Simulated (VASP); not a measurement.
LiNbO3: single point with LDA

Crystal: LiNbO3.

```
Li Nb O
1.0
     2.67575    1.54485    4.80459
    -2.67575    1.54485    4.80459
     0.00000   -3.08970    4.80459
Li Nb O
2 2 6
Direct
  0.35671 0.35671 0.35671
  0.64329 0.64329 0.64329
  0.14412 0.14412 0.14412
  0.85588 0.85588 0.85588
  0.56022 0.95640 0.22001
  0.22001 0.56022 0.95640
  0.95640 0.22001 0.56022
  0.43978 0.04360 0.77999
  0.77999 0.43978 0.04360
  0.04360 0.77999 0.43978
```

This cell differs from its parent crystal: strain +0.040 along x and y, +0.040 along z.

* Program: VASP 6.6.1
* Task: single point
* Functional: LDA
* Potentials or basis: VASP PAW LDA potentials, release 64 (Li_sv, Nb_sv, O)
* Cutoff: 520 eV
* k mesh: 6 × 6 × 6
* Occupations: gaussian, width 0.05 eV
* Spin: no spin polarisation
* Dipole correction: no
* Further INCAR settings: ALGO = Normal; EDIFF = 1e-06; NBANDS = 45

```yaml
Largest_force: 1.790 eV/Å
Band_gap_on_the_k_mesh: 3.46 eV
```

Forces on the atoms (eV/Å):
```
Li   0.000  0.000 -0.006
Li   0.000  0.000  0.006
Nb   0.000  0.000 -0.317
Nb   0.000  0.000  0.317
O    0.270  1.240 -1.263
O   -1.209 -0.386 -1.263
O    0.939 -0.854 -1.263
O   -0.270 -1.240  1.263
O    1.209  0.386  1.263
O   -0.939  0.854  1.263
```

Levels at points of the mesh, in eV from the valence-band top:
```csv
k point,band 32,band 33,band 34,band 35,band 36,band 37
"(0.00, 0.00, 0.00)",-0.25,-0.19,-0.19,3.84,4.11,4.25
"(0.50, 0.00, 0.00)",-0.20,-0.18,-0.15,3.50,3.55,4.16
"(0.50, 0.50, 0.00)",-0.28,-0.21,-0.05,3.47,3.88,4.18
"(0.50, 0.50, 0.50)",-0.35,-0.28,-0.28,3.78,4.26,4.26
```

Wall time 3.2 min on 1 thread of Intel(R) Xeon(R) 6975P-C (Granite Rapids), with other jobs on the host, peak memory 0.31 GiB.

Caveat: the cell differs from its parent crystal (strain +0.040 along x and y, +0.040 along z); forces of over 1 eV/Å act on the atoms, so gaps and moduli don't describe the material at rest. A k mesh can miss the band edges.
